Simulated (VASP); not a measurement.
Here is a VASP 6.6.1 calculation.

INCAR

```
SYSTEM = Al4B3P
PREC = Accurate
ENCUT = 500
EDIFF = 1E-7
ISMEAR = 0
SIGMA = 0.2
LREAL = .False.
LASPH = .True.
NELM = 120
ALGO = Normal
ISIF = 3
LWAVE = .False.
LCHARG = .False.
GGA = PE
IBRION = 2
NSW = 36
EDIFFG = -0.08
GGA_COMPAT = .False.
NELMIN = 4
```

The input KPOINTS:

```
regular mesh
0
Gamma
  5 5 2
  0 0 0
```

Contents of POSCAR:

```
Al4B3P
1.0
    3.2275499000      0.0000000000      0.0000000000
    0.0000000000      3.2493576500      0.0000000000
    0.0000000000      0.0000000000      8.7340118700
Al B P
4 3 1
Direct
    0.5000000000      0.5000000000      0.2120000000
    0.5000000000      0.5000000000      0.7880000000
    0.5000000000      0.0000000000      0.1060000000
    0.5000000000      0.0000000000      0.8940000000
    0.0000000000      0.0000000000      0.3120000100
    0.0000000000      0.0000000000      0.6879999900
    0.0000000000      0.5000000000      0.0000000000
    0.5000000000      0.5000000000      0.5000000000
```

Potentials or basis: VASP PAW PBE potentials, release 64 (Al, B, P).

The run is started by

```sh
$ cat potpaw_PBE.64/Al/POTCAR potpaw_PBE.64/B/POTCAR potpaw_PBE.64/P/POTCAR > POTCAR
$ mpirun -np 1 vasp_std > vasp.out
```

(1) What does it give for the relaxed volume?

(2) Predict the band gap on the k mesh.

Results:

(1) 13.21 Å³/atom.

(2) zero (bands 13 and 14 overlap by 3.19 eV).

Caveat: the k points lie up to 0.51 Å⁻¹ apart in the final cell, too coarse for converged energies and pressures of a metal; the volume moved by over 15 % at a fixed basis, so the end points are rough.

The PBE cell relaxation behind this (8 atoms in its input) needed 5.2 min of wall time on one MPI rank of Intel Xeon (Emerald Rapids). The host was shared, so the time is rough.
